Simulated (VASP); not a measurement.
**GeAu2: relaxation of cell and atoms with PBE**

The system is GeAu2.

```
CELL_PARAMETERS angstrom
0.00000 3.92216 3.92216
3.92216 0.00000 3.92216
3.92216 3.92216 0.00000
ATOMIC_POSITIONS crystal
Ge 0.50000 0.50000 0.50000
Ge 0.75000 0.75000 0.75000
Au 0.12500 0.12500 0.12500
Au 0.62500 0.12500 0.12500
Au 0.12500 0.12500 0.62500
Au 0.12500 0.62500 0.12500
```

```json
{"Program": "VASP 6.6.1", "Task": "relaxation of cell and atoms", "Functional": "PBE", "Potentials or basis": "VASP PAW PBE potentials, release 64 (Ge_d, Au)", "Cutoff": "600 eV", "k mesh": "8 × 8 × 8", "Occupations": "gaussian, width 0.01 eV", "Spin": "no spin polarisation", "Dipole correction": "no", "Further INCAR settings": "ALGO = Normal; EDIFF = 1e-07; IBRION = 2; EDIFFG = -0.01; NSW = 100; ISIF = 3"}
```

| Item | Value |
| --- | --- |
| Relaxed volume | 20.14 Å³/atom |
| Relaxed cell | a = 5.549 Å, b = 5.549 Å, c = 5.549 Å, α = 60.00°, β = 60.00°, γ = 60.00° |
| Space group after relaxing (to 0.1 Å) | Fd-3m (No. 227) |
| Energy gained by relaxing | 0.0 meV/atom |
| Ionic steps | 2 |
| Pressure after relaxing | -0.1 GPa |
| Band gap on the k mesh | 0.10 eV (least direct gap 0.21 eV) |

Final structure:
```
Ge Au
1.0
     0.00000    3.92406    3.92406
     3.92406    0.00000    3.92406
     3.92406    3.92406    0.00000
Ge Au
2 4
Direct
  0.50000 0.50000 0.50000
  0.75000 0.75000 0.75000
  0.12500 0.12500 0.12500
  0.62500 0.12500 0.12500
  0.12500 0.12500 0.62500
  0.12500 0.62500 0.12500
```

Levels at points of the mesh, in eV from the valence-band top:
| k point | band 32 | band 33 | band 34 | band 35 | band 36 | band 37 | band 38 | band 39 | band 40 | band 41 |
| --- | --- | --- | --- | --- | --- | --- | --- | --- | --- | --- |
| (0.00, 0.00, 0.00) | -1.07 | -1.07 | -0.89 | -0.89 | -0.89 | 0.76 | 1.10 | 1.10 | 1.10 | 2.98 |
| (0.50, 0.00, 0.00) | -2.62 | -1.72 | -1.07 | -0.83 | -0.83 | 1.39 | 1.49 | 1.49 | 3.15 | 4.29 |
| (0.50, 0.50, 0.00) | -2.74 | -2.63 | -2.63 | -0.61 | -0.61 | 2.31 | 2.31 | 3.68 | 3.68 | 4.22 |

It took 3 min on 1 thread of AMD EPYC 9R45 96-Core Processor (Zen 5), with other jobs on the host, peak memory 0.39 GiB.

Caveat: spin-orbit coupling is left out, which moves the levels of the heavy elements. A k mesh can miss the band edges.
